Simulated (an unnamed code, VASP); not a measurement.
**TiC: VASP beside the unnamed code**

INCAR

```
  ALGO = Normal
  EDIFF = 1E-6
  ENCUT = 520
  GGA = PE
  ISIF = 2
  ISMEAR = 0
  LASPH = T
  LCHARG = F
  LREAL = F
  LWAVE = F
  NBANDS = 24
  NELM = 100
  PREC = Accurate
  SIGMA = 0.15
```

KPOINTS

```
k-points
0
Gamma
  12 12 8
```

Contents of POSCAR:

```
TiC
1.0
    0.0085334186     -2.1473820358     -2.1310031613
   -0.0200635360      2.2002145221     -2.1838356475
    4.3789173646     -0.0285969546      0.0115301173
Ti C
2 2
Direct
    0.3928191919      0.4813526088      0.5553591641
    0.9976367457      0.9447989468     -0.0975328581
    0.6717977659      0.5222578552     -0.0127501903
   -0.0622537035      0.0515905892      0.5549238842
```

Input for the unnamed code:

```yaml
crystal:
  lattice:
    - [0.0085334186, -2.1473820358, -2.1310031613]
    - [-0.020063536, 2.2002145221, -2.1838356475]
    - [4.3789173646, -0.0285969546, 0.0115301173]
  atoms:
    - { symbol: Ti, position: [0.3928191919, 0.4813526088, 0.5553591641] }
    - { symbol: Ti, position: [0.9976367457, 0.9447989468, -0.0975328581] }
    - { symbol: C, position: [0.6717977659, 0.5222578552, -0.0127501903] }
    - { symbol: C, position: [-0.0622537035, 0.0515905892, 0.5549238842] }
basis:
  ecutwfc: 420
kpoints:
  mp_grid: { grid: [12, 12, 8] }
hamiltonian:
  xc: pbe
scf:
  occupations: { method: gaussian, width: 0.15 }
output:
  forces: true
  stress: true
  eigenvalues: true
```

Change from the starting cell: all atoms moved at random, sigma 0.25 Å a component, cell strained at random, sigma 0.01.

Alike in both runs: task single point; functional PBE; k mesh 12 × 12 × 8; occupations gaussian, width 0.15 eV; no spin polarisation.

```csv
,VASP,unnamed code
version,VASP 6.6.1,unnamed code
potentials or method,"VASP PAW PBE potentials, release 64 (Ti_sv, C)","scalar-relativistic, plane waves, PAW"
plane-wave cutoff (eV),520,420
valence electrons in the cell,32,32
```

The unnamed code gave:

```
gap on the k mesh at the Fermi level (eV)                     : 0.14
least direct gap on the mesh (eV)                             : 0.36
pressure (GPa)                                                : 64.2
traceless stress, the component that is largest in VASP (GPa) : -40.03
rms of the force components (eV/Å)                            : 7.105
```

Problem. Which values does VASP return?

Solution. gap on the k mesh at the Fermi level (eV): 0.13; least direct gap on the mesh (eV): 0.35; pressure (GPa): 64.7; traceless stress, the component that is largest in VASP (GPa): -40.62; rms of the force components (eV/Å): 7.191.

Atom by atom the forces differ by 0.100 eV/Å (rms over components). Both programs put the cell under a high pressure, so it lies far from rest at this level.

Noted on VASP's run: the cell as given lies far from equilibrium.

Time and hardware:

- unnamed code: 13 s of wall time on 2 threads of an Intel Xeon Platinum 8488C (Sapphire Rapids), started by `dft run input.yaml --threads 2 --pin off --max-ram 5120MiB --backend cpu --events-out ev --progress --plain --runs-dir out`.

Each run was timed once on a host shared with other jobs, which can slow it. A run may also have computed things that aren't shown. The unnamed code was a development build. These times show the scale of the cost.
